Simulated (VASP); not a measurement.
# Ga35N35F (a cell with a defect) in VASP: further runs, part 2 of 2

VASP 6.6.1. The steps go on from the part before.

## (3) Relaxation of the atoms, PBE

File INCAR:

```
SYSTEM = Ga35N35F
PREC = Accurate
ENCUT = 520
EDIFF = 1E-6
ISMEAR = 0
SIGMA = 0.01
LREAL = Auto
LASPH = .TRUE.
NELM = 60
ALGO = Normal
ISIF = 2
LWAVE = .FALSE.
LCHARG = .FALSE.
GGA = PE
IBRION = 2
NSW = 100
EDIFFG = -0.03
NELECT = 636.0
LUSENCCL = .FALSE.
```

File KPOINTS:

```
Automatic mesh
0
Gamma
  1 1 1
  0.25 0.25 0.25
```

File POSCAR:

```
Ga35N35F
1.0
    9.6558640400      0.0000000000      0.0000000000
   -4.8279320200      8.3622235500      0.0000000000
    0.0000000000      0.0000000000     10.4870679900
Ga N F
35 35 1
Direct
    0.2222222200      0.1111111100      0.2495684300
    0.1111111100      0.2222222200      0.4995684300
    0.2222222200      0.1111111100      0.7495684300
    0.1111111100      0.2222222200      0.9995684300
    0.2222222200      0.4444444400      0.2495684300
    0.1111111100      0.5555555600      0.4995684300
    0.2222222200      0.4444444400      0.7495684300
    0.1111111100      0.5555555600      0.9995684300
    0.2222222200      0.7777777800      0.2495684300
    0.1111111100      0.8888888900      0.4995684300
    0.2222222200      0.7777777800      0.7495684300
    0.1111111100      0.8888888900      0.9995684300
    0.5555555600      0.1111111100      0.2495684300
    0.4444444400      0.2222222200      0.4995684300
    0.5555555600      0.1111111100      0.7495684300
    0.4444444400      0.2222222200      0.9995684300
    0.5555555600      0.4444444400      0.2495684300
    0.5555555600      0.4444444400      0.7495684300
    0.4444444400      0.5555555600      0.9995684300
    0.5555555600      0.7777777800      0.2495684300
    0.4444444400      0.8888888900      0.4995684300
    0.5555555600      0.7777777800      0.7495684300
    0.4444444400      0.8888888900      0.9995684300
    0.8888888900      0.1111111100      0.2495684300
    0.7777777800      0.2222222200      0.4995684300
    0.8888888900      0.1111111100      0.7495684300
    0.7777777800      0.2222222200      0.9995684300
    0.8888888900      0.4444444400      0.2495684300
    0.7777777800      0.5555555600      0.4995684300
    0.8888888900      0.4444444400      0.7495684300
    0.7777777800      0.5555555600      0.9995684300
    0.8888888900      0.7777777800      0.2495684300
    0.7777777800      0.8888888900      0.4995684300
    0.8888888900      0.7777777800      0.7495684300
    0.7777777800      0.8888888900      0.9995684300
    0.2222222200      0.1111111100      0.4379315700
    0.1111111100      0.2222222200      0.1879315700
    0.2222222200      0.1111111100      0.9379315700
    0.1111111100      0.2222222200      0.6879315700
    0.1111111100      0.5555555600      0.1879315700
    0.2222222200      0.4444444400      0.9379315700
    0.1111111100      0.5555555600      0.6879315700
    0.2222222200      0.7777777800      0.4379315700
    0.1111111100      0.8888888900      0.1879315700
    0.2222222200      0.7777777800      0.9379315700
    0.1111111100      0.8888888900      0.6879315700
    0.5555555600      0.1111111100      0.4379315700
    0.4444444400      0.2222222200      0.1879315700
    0.5555555600      0.1111111100      0.9379315700
    0.4444444400      0.2222222200      0.6879315700
    0.5555555600      0.4444444400      0.4379315700
    0.4444444400      0.5555555600      0.1879315700
    0.5555555600      0.4444444400      0.9379315700
    0.4444444400      0.5555555600      0.6879315700
    0.5555555600      0.7777777800      0.4379315700
    0.4444444400      0.8888888900      0.1879315700
    0.5555555600      0.7777777800      0.9379315700
    0.4444444400      0.8888888900      0.6879315700
    0.8888888900      0.1111111100      0.4379315700
    0.7777777800      0.2222222200      0.1879315700
    0.8888888900      0.1111111100      0.9379315700
    0.7777777800      0.2222222200      0.6879315700
    0.8888888900      0.4444444400      0.4379315700
    0.7777777800      0.5555555600      0.1879315700
    0.8888888900      0.4444444400      0.9379315700
    0.7777777800      0.5555555600      0.6879315700
    0.8888888900      0.7777777800      0.4379315700
    0.7777777800      0.8888888900      0.1879315700
    0.8888888900      0.7777777800      0.9379315700
    0.7777777800      0.8888888900      0.6879315700
    0.2222222200      0.4444444400      0.4379315700
```

Potentials or basis: VASP PAW PBE potentials, release 64 (Ga_d, N, F).

Started as:

```bash
cat potpaw_PBE.64/Ga_d/POTCAR potpaw_PBE.64/N/POTCAR potpaw_PBE.64/F/POTCAR > POTCAR
mpirun -np 1 vasp_std > vasp.out
```

Wall time 47 min (1 × NVIDIA H100 80GB with 1 thread of AMD EPYC 7R13 (Zen 3), shared host); peak memory 2.1 GiB.

Results (log left out):

| Quantity | Value |
| --- | --- |
| Free energy | -432.8574 eV |
| Energy gained by relaxing | 19.1 meV/atom |
| Ionic steps | 14 |
| Largest force after relaxing | 0.027 eV/Å |

Forces in eV/Å, atoms in the order of the input:
```
Ga   0.003 -0.002  0.016
Ga   0.005 -0.017 -0.007
Ga   0.008 -0.005 -0.004
Ga   0.008 -0.008 -0.011
Ga   0.010  0.006 -0.011
Ga  -0.012  0.013 -0.007
Ga   0.016  0.009  0.010
Ga  -0.003  0.011 -0.011
Ga   0.000  0.003  0.016
Ga  -0.007 -0.004  0.001
Ga  -0.001  0.010 -0.004
Ga  -0.002 -0.001  0.005
Ga  -0.003 -0.002 -0.010
Ga  -0.002  0.008 -0.008
Ga   0.002  0.001  0.001
Ga   0.003  0.004 -0.002
Ga  -0.001  0.001 -0.004
Ga   0.006  0.004  0.010
Ga   0.016  0.009  0.019
Ga   0.001 -0.001 -0.004
Ga   0.006 -0.006 -0.008
Ga   0.006  0.003  0.010
Ga   0.004  0.001 -0.002
Ga   0.004  0.001  0.007
Ga   0.007  0.004 -0.005
Ga  -0.001 -0.004 -0.003
Ga   0.000  0.000 -0.016
Ga   0.003  0.003  0.007
Ga  -0.020 -0.004  0.002
Ga  -0.004  0.001 -0.003
Ga  -0.004  0.008  0.005
Ga  -0.003 -0.001 -0.006
Ga  -0.014 -0.016  0.002
Ga  -0.005 -0.003 -0.007
Ga   0.005 -0.008  0.005
N   -0.001 -0.002  0.007
N    0.000 -0.010 -0.002
N    0.000  0.014 -0.011
N    0.002 -0.009  0.010
N   -0.009  0.005 -0.002
N    0.005  0.003  0.014
N   -0.007  0.006  0.010
N   -0.003  0.000  0.007
N   -0.012 -0.007 -0.002
N    0.012 -0.007 -0.011
N    0.004  0.002 -0.014
N   -0.017 -0.010  0.014
N    0.010 -0.002  0.002
N   -0.001  0.000 -0.003
N    0.004  0.005  0.002
N   -0.014  0.012  0.012
N   -0.001  0.000 -0.003
N   -0.005  0.001  0.001
N    0.005  0.003 -0.015
N    0.004 -0.018  0.012
N    0.003  0.010  0.002
N   -0.002 -0.005  0.001
N    0.006  0.001  0.002
N   -0.009 -0.011  0.007
N   -0.006 -0.003  0.010
N    0.010  0.007 -0.005
N    0.004  0.002 -0.003
N   -0.014 -0.002  0.007
N    0.003  0.002 -0.006
N    0.011  0.005 -0.005
N    0.005 -0.008 -0.005
N   -0.006 -0.003  0.018
N    0.003  0.002 -0.006
N   -0.002 -0.001  0.000
N   -0.004  0.009 -0.005
F   -0.014 -0.008 -0.021
```

The path:
```csv
step,energy change (eV),largest force (eV/Å),pressure (GPa)
1,0.0000,3.0800,-2.13
2,-1.0202,0.8074,-1.67
3,-1.0309,0.7237,-1.75
4,-1.2041,0.5458,-1.57
5,-1.2138,0.5637,-1.51
6,-1.2931,0.4735,-1.36
7,-1.3075,0.4174,-1.25
8,-1.3401,0.2780,-1.15
9,-1.3409,0.2490,-1.13
10,-1.3536,0.1191,-1.09
11,-1.3540,0.0949,-1.09
12,-1.3571,0.0477,-1.06
13,-1.3571,0.0484,-1.07
14,-1.3585,0.0268,-1.07
```

Final structure:
```xyz
71
Lattice="9.6559 0.0000 0.0000 -4.8279 8.3622 0.0000 0.0000 0.0000 10.4871" Properties=species:S:1:pos:R:3 pbc="T T T"
Ga    1.6232    0.9272    2.6015
Ga    0.0078    1.6801    5.3069
Ga    1.6262    0.9269    7.8787
Ga   -0.0014    1.8433   10.4618
Ga    0.0095    3.7220    2.3911
Ga   -1.7598    4.7415    5.3069
Ga    0.0227    3.7297    7.8417
Ga   -1.6230    4.6520   10.4618
Ga   -1.6040    6.5170    2.6015
Ga   -3.2245    7.4297    5.2439
Ga   -1.6028    6.5197    7.8787
Ga   -3.2231    7.4305   10.4863
Ga    4.8260    0.9280    2.6178
Ga    3.2055    1.8675    5.2711
Ga    4.8321    0.9315    7.8701
Ga    3.2237    1.8560   10.4802
Ga    3.2276    3.7115    2.6314
Ga    3.2282    3.7213    7.8378
Ga    1.6292    4.6572   10.4367
Ga    1.6094    6.5142    2.6314
Ga    0.0015    7.4171    5.2711
Ga    1.6182    6.5098    7.8378
Ga    0.0006    7.4386   10.4802
Ga    8.0360    0.9207    2.6154
Ga    6.4323    1.8554    5.2480
Ga    8.0347    0.9279    7.8728
Ga    6.4346    1.8567    0.0025
Ga    6.4246    3.7116    2.6154
Ga    4.7979    4.6508    5.2505
Ga    6.4303    3.7069    7.8728
Ga    4.8312    4.6498   10.4815
Ga    4.8259    6.5028    2.6148
Ga    3.2081    7.4046    5.2505
Ga    4.8300    6.5051    7.8672
Ga    3.2238    7.4339   10.4815
N     1.6166    0.9333    4.5845
N     0.0014    1.8511    1.9771
N     1.6100    0.9251    9.8418
N     0.0042    1.8655    7.2178
N    -1.6148    4.6505    1.9771
N    -0.0050    3.7137    9.8509
N    -1.6010    4.6457    7.2178
N    -1.6021    6.5082    4.5845
N    -3.2185    7.4332    1.9754
N    -1.6125    6.5066    9.8418
N    -3.2142    7.4356    7.2143
N     4.8290    0.9298    4.5935
N     3.2181    1.8532    1.9614
N     4.8311    0.9309    9.8388
N     3.2228    1.8525    7.2278
N     3.3795    3.6037    4.5412
N     1.6249    4.6547    1.9744
N     3.2334    3.7102    9.8403
N     1.6258    4.6552    7.3823
N     1.5920    6.6997    4.5412
N    -0.0047    7.4352    1.9614
N     1.6112    6.5199    9.8403
N    -0.0029    7.4396    7.2278
N     8.0516    0.9467    4.5921
N     6.4381    1.8587    1.9771
N     8.0441    0.9306    9.8393
N     6.4391    1.8593    7.2161
N     6.4550    3.7121    4.5921
N     4.8328    4.6506    1.9653
N     6.4372    3.7137    9.8393
N     4.8435    4.6509    7.2173
N     4.8305    6.5054    4.5929
N     3.2253    7.4348    1.9653
N     4.8305    6.5054    9.8365
N     3.2310    7.4440    7.2173
F    -0.1485    3.6308    4.5326
```

Levels at points of the mesh, in eV from the Fermi level:
```
           k point  band 316  band 317  band 318  band 319  band 320  band 321
(0.25, 0.25, 0.25)     -0.43     -0.39     -0.05      0.12      3.04      3.73
```

Caveat: the cell carries a net charge on a neutralising background, which shifts energy and pressure; the cell is charged against a uniform background, so pressure and absolute levels hang on convention.
